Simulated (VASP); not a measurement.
Al4CN4: single point with LDA

System: Al4CN4, a slab with vacuum.

```xyz
9
Lattice="3.0887 0.0000 0.0000 -1.5443 2.6749 0.0000 0.0000 0.0000 23.4417" Properties=species:S:1:pos:R:3 pbc="T T T"
N     0.0000    1.7832    4.0000
N     1.5443    0.8916    6.4715
N     0.0000    1.7832    8.9963
N     1.5443    0.8916   11.4366
Al    1.5443    0.8916    4.5833
Al    0.0000    1.7832    7.0548
Al    1.5443    0.8916    9.4742
Al    0.0000    1.7832   11.9417
C     0.0000    1.7832   13.9927
```

| Property | Result |
| --- | --- |
| Program | VASP 6.6.1 |
| Task | single point |
| Functional | LDA |
| Potentials or basis | VASP PAW LDA potentials, release 64 (N, Al, C) |
| Cutoff | 520 eV |
| k mesh | 9 × 9 × 1 |
| Occupations | gaussian, width 0.05 eV |
| Spin | collinear spin |
| Starting moments | [0.0, 0.0, 0.0, 0.0, 0.0, 0.0, 0.0, 0.0, 2.0] μB |
| Dipole correction | yes |
| Further INCAR settings | ALGO = Normal; EDIFF = 1e-06; NBANDS = 32 |

```yaml
Largest_force: 2.328 eV/Å
Net_moment: 0.97 μB per cell
Site_moments: N -0.00, +0.00, +0.01, +0.05; Al +0.00, +0.04 (each value once); C +0.44 μB
Valence_electrons_inside_the_program's_atomic_spheres: N 3.68, 3.83, 3.85 (each value once); Al 0.84, 0.83, 0.85 (each value once); C 2.02
```

Forces in eV/Å, atoms in the order of the input:
```
N    0.000  0.000  1.913
N    0.000  0.000  1.238
N    0.000  0.000 -0.924
N    0.000  0.000 -0.897
Al   0.000  0.000 -2.328
Al   0.000  0.000 -0.624
Al   0.000  0.000  1.078
Al   0.000  0.000  0.486
C    0.000  0.000  0.058
```

Levels at points of the mesh, in eV from the Fermi level:
Spin up:
| k point | band 16 | band 17 | band 18 | band 19 | band 20 | band 21 |
| --- | --- | --- | --- | --- | --- | --- |
| (0.00, 0.00, 0.00) | -0.49 | 0.11 | 0.11 | 2.03 | 2.03 | 3.81 |
Spin down:
```tsv
k point	band 15	band 16	band 17	band 18	band 19	band 20
(0.00, 0.00, 0.00)	-0.68	-0.11	0.11	0.11	2.86	2.86
```

Run time: 10 min on 1 thread of AMD EPYC 9R45 96-Core Processor (Zen 5), with other jobs on the host, peak memory 0.31 GiB.

Caveat: a moment this small can come from the mesh or the smearing.
